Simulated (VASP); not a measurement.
# Hf (Im-3m) in VASP: further runs, part 2 of 2

VASP 6.6.1. The steps go on from the part before.

## Step 3: Relaxation of cell and atoms, LDA, target pressure 100 GPa, at which the enthalpy is minimised

This run uses another cell than the first one, of 13.35 Å³/atom.

File INCAR:

```
PREC     = Accurate       # precision mode
ENCUT    = 500            # plane-wave cutoff, eV
EDIFF    = 1E-7           # SCF threshold, eV
ISMEAR   = 0              # smearing method
SIGMA    = 0.1            # smearing width, eV
LREAL    = F              # projectors in reciprocal space
LASPH    = T              # aspherical terms in the spheres
NELM     = 120            # most SCF steps
ALGO     = Normal         # electronic algorithm
ISIF     = 3              # what is computed and relaxed
LWAVE    = F              # write WAVECAR
LCHARG   = F              # write CHGCAR
IBRION   = 2              # ionic algorithm
NSW      = 70             # ionic steps
EDIFFG   = -0.004         # ionic threshold
PSTRESS  = 1000.0       
GGA_COMPAT= F            
NELMIN   = 4
```

File KPOINTS:

```
regular mesh
0
Gamma
  18 18 18
```

File POSCAR:

```
Hf
1.0
   -1.4944440844      1.4944440844      1.4944440844
    1.4944440844     -1.4944440844      1.4944440844
    1.4944440844      1.4944440844     -1.4944440844
Hf
1
Direct
    0.0000000000      0.0000000000      0.0000000000
```

Potentials or basis: VASP PAW LDA potentials, release 64 (Hf_pv).

Launch:

```
$ cat potpaw_LDA.64/Hf_pv/POTCAR > POTCAR
$ mpirun -np 1 vasp_std > vasp.out
```

OUTCAR:

```text
PREC = Accurate
   ENCUT = 500
   EDIFF = 1E-7
   ISMEAR = 0
   LREAL = F
   LASPH = T
   NELM = 120
   ISIF = 3
   IBRION = 2
   NSW = 70
   EDIFFG = -0.004
   PSTRESS = 1000.0
   NELMIN = 4

 ion  position               nearest neighbor table
   1  0.000  0.000  0.000-

  LATTYP: Found a body centered cubic cell.
 ALAT       =     2.9888881688

  Lattice vectors:

 A1 = (  -1.4944440844,   1.4944440844,   1.4944440844)
 A2 = (   1.4944440844,  -1.4944440844,   1.4944440844)
 A3 = (   1.4944440844,   1.4944440844,  -1.4944440844)

Analysis of symmetry for initial positions (statically):
=====================================================================
 Subroutine PRICEL returns:
[... 255 lines left out ...]

 val. band max:        8.6936033093   @ k =  -0.4444   0.4444   0.1667
 cond. band min:       8.7296576974   @ k =   0.2222   0.1111   0.1111
 fundamental gap:      0.0360543881
 Fermi energy:         8.7213422255

 k-point     1 :       0.0000    0.0000    0.0000
  band No.  band energies     occupation
      1     -18.9754      2.00000
      2     -18.9754      2.00000
      3     -18.9754      2.00000
      4       0.7201      2.00000
      5      10.2614      0.00000
      6      10.2614      0.00000
      7      10.2614      0.00000
      8      14.8360      0.00000
      9      14.8360      0.00000
[... 265 lines left out ...]
 k-point    24 :       0.3889    0.1111    0.0000
  band No.  band energies     occupation
      1     -22.6064      2.00000
      2     -20.2850      2.00000
      3     -19.2295      2.00000
      4       3.9808      2.00000
      5       6.9397      2.00000
      6      11.9525      0.00000
      7      14.9265      0.00000
      8      17.2245      0.00000
      9      21.8162      0.00000

 [... further k-points ...]

------------------------ aborting loop because EDIFF is reached ----------------------------------------

  FORCE on cell =-STRESS in cart. coord.  units (eV):
  Direction    XX          YY          ZZ          XY          YZ          ZX
  --------------------------------------------------------------------------------------
  -------------------------------------------------------------------------------------
  Total        8.3251302      8.3251302      8.3251302     -0.0000000     -0.0000000      0.0000000
  in kB      999.9804222    999.9804222    999.9804222     -0.0000000     -0.0000000      0.0000000
  external PRESSURE =      -0.0195778 kB  Pullay stress =    1000.0000000 kB
[... 20 lines left out ...]
  energy  without entropy=       -8.9485707950  energy(sigma->0) =       -8.95027209

  enthalpy is  TOTEN    =        -0.6266802276 eV   P V=        8.3252931536

 reached required accuracy - stopping structural energy minimisation
```

OSZICAR:

```text
N       E                     dE             d eps       ncg     rms          rms(c)
DAV:   1     0.884031072691E+01    0.88403E+01   -0.61322E+03  3622   0.106E+03
DAV:   2    -0.897393431493E+01   -0.17814E+02   -0.17156E+02  5062   0.141E+02
DAV:   3    -0.917089041670E+01   -0.19696E+00   -0.19315E+00  4033   0.109E+01
[... 19 lines left out ...]
DAV:   2    -0.895208805617E+01    0.36072E-03   -0.46561E-04  3582   0.225E-01    0.129E-01
DAV:   3    -0.895197356092E+01    0.11450E-03   -0.31665E-04  3731   0.166E-01    0.512E-02
DAV:   4    -0.895197356961E+01   -0.86957E-08   -0.48926E-06  4184   0.184E-02    0.662E-03
DAV:   5    -0.895197337358E+01    0.19603E-06   -0.69293E-07  3783   0.729E-03    0.374E-03
DAV:   6    -0.895197338123E+01   -0.76552E-08   -0.36575E-08  2046   0.190E-03
   3 F= -.62668023E+00 E0= -.62497893E+00  d E =-.136056E-04
```

It took 29 s on 1 thread of Intel Xeon 8481C, shared host; peak memory 0.15 GiB.

What came out:

```yaml
Free_energy: -8.9520 eV
Relaxed_volume: 13.34 Å³/atom
Relaxed_cell: a = 2.588 Å, b = 2.588 Å, c = 2.588 Å, α = 109.47°, β = 109.47°, γ = 109.47°
Space_group_after_relaxing_to_0.1_Å: Im-3m (No. 229)
Energy_change_on_relaxing_the_run_minimises_the_enthalpy: +7.4 meV/atom
Ionic_steps: 3
Pressure_after_relaxing: 100.0 GPa
Band_gap_on_the_k_mesh: zero (bands 5 and 6 overlap by 2.68 eV)
```

Step by step:
```tsv
step	energy change (eV)	largest force (eV/Å)	pressure (GPa)	volume (Å³)
1	0.0000	0.0000	99.65	13.35
2	0.0356	0.0000	101.35	13.29
3	0.0074	0.0000	100.00	13.34
```

Final structure:
```xyz
1
Lattice="-1.4940 1.4940 1.4940 1.4940 -1.4940 1.4940 1.4940 1.4940 -1.4940" Properties=species:S:1:pos:R:3 pbc="T T T"
Hf    0.0000    0.0000    0.0000
```

Caveat: the cell is relaxed towards a set pressure, so the run minimises the enthalpy, not the energy; spin-orbit coupling is left out, which moves the levels of the heavy elements.

## Step 4: Relaxation of cell and atoms, LDA, target pressure 12 GPa, at which the enthalpy is minimised

This run uses another cell than the first one, of 18.59 Å³/atom.

File INCAR:

```
SYSTEM = Hf
PREC = Accurate ; ENCUT = 500
EDIFF = 1E-7 ; ISMEAR = 0
SIGMA = 0.1 ; LREAL = .FALSE.
LASPH = .TRUE. ; NELM = 120
ALGO = Normal ; ISIF = 3
LWAVE = .FALSE. ; LCHARG = .FALSE.
GGA = CA ; IBRION = 2
NSW = 70 ; EDIFFG = -0.004
PSTRESS = 120.0 ; GGA_COMPAT = .FALSE.
NELMIN = 4
```

File KPOINTS:

```
regular mesh
0
G
  18 18 18
  0 0 0
```

File POSCAR:

```
Hf
1.0
   -1.6687893325      1.6687893325      1.6687893325
    1.6687893325     -1.6687893325      1.6687893325
    1.6687893325      1.6687893325     -1.6687893325
Hf
1
Direct
    0.0000000000      0.0000000000      0.0000000000
```

Launch:

```
$ cat potpaw_LDA.64/Hf_pv/POTCAR > POTCAR
$ mpirun -np 1 vasp_std > vasp.out
```

It took 31 s on 1 thread of Intel Xeon 8481C, shared host; peak memory 0.16 GiB.

It converged, with:

```
Free energy                                                : -10.4868 eV
Relaxed volume                                             : 18.61 Å³/atom
Relaxed cell                                               : a = 2.891 Å, b = 2.891 Å, c = 2.891 Å, α = 109.47°, β = 109.47°, γ = 109.47°
Space group after relaxing (to 0.1 Å)                      : Im-3m (No. 229)
Energy change on relaxing (the run minimises the enthalpy) : -1.5 meV/atom
Ionic steps                                                : 3
Pressure after relaxing                                    : 12.0 GPa
Band gap on the k mesh                                     : zero (bands 5 and 6 overlap by 2.43 eV)
```

Step by step:
| step | energy change (eV) | largest force (eV/Å) | pressure (GPa) | volume (Å³) |
| --- | --- | --- | --- | --- |
| 1 | 0.0000 | 0.0000 | 12.16 | 18.59 |
| 2 | -0.0037 | 0.0000 | 11.77 | 18.64 |
| 3 | -0.0015 | 0.0000 | 11.98 | 18.61 |

Final structure:
```
CELL_PARAMETERS angstrom
-1.66940 1.66940 1.66940
1.66940 -1.66940 1.66940
1.66940 1.66940 -1.66940
ATOMIC_POSITIONS crystal
Hf 0.00000 0.00000 0.00000
```

Levels at points of the mesh, in eV from the Fermi level:
```tsv
k point	band 1	band 2	band 3	band 4	band 5	band 6	band 7	band 8	band 9
(0.00, 0.00, 0.00)	-28.94	-28.94	-28.94	-7.50	1.57	1.57	1.57	4.94	4.94
(0.50, 0.00, 0.00)	-30.45	-29.42	-28.96	-3.97	-0.92	2.14	4.89	6.08	9.33
(0.50, 0.50, 0.50)	-29.97	-29.97	-29.97	-3.46	-3.46	8.22	8.22	8.22	9.00
```

Caveat: the cell is relaxed towards a set pressure, so the run minimises the enthalpy, not the energy; spin-orbit coupling is left out, which moves the levels of the heavy elements.

## Step 5: Overview

```tsv
cell	k mesh	gap on the mesh (eV)	pressure (GPa)
relaxed to 50 GPa from a = 3.126 Å, angles 109.5°, 1 atom	8 × 8 × 8	none	50.2
relaxed to 100 GPa from a = 2.588 Å, angles 109.5°, 1 atom	18 × 18 × 18	none	100.0
relaxed to 12 GPa from a = 2.890 Å, angles 109.5°, 1 atom	18 × 18 × 18	none	12.0
```

Alike in all rows: task relaxation of cell and atoms; level LDA; potentials or basis VASP PAW LDA potentials, release 64 (Hf_pv); no spin polarisation; cutoff (eV) 500; smearing gaussian 0.1 eV.

Caveats: the cell is relaxed towards a set pressure, so the run minimises the enthalpy, not the energy; spin-orbit coupling is left out, which moves the levels of the heavy elements; the volume moved by over 15 % at a fixed basis, so the end points are rough (at least some runs).

Total energies depend on the potentials used, so only differences within one code and one set of settings carry meaning.

The gap in the log of VASP goes by the Fermi energy; the results here count the filled bands.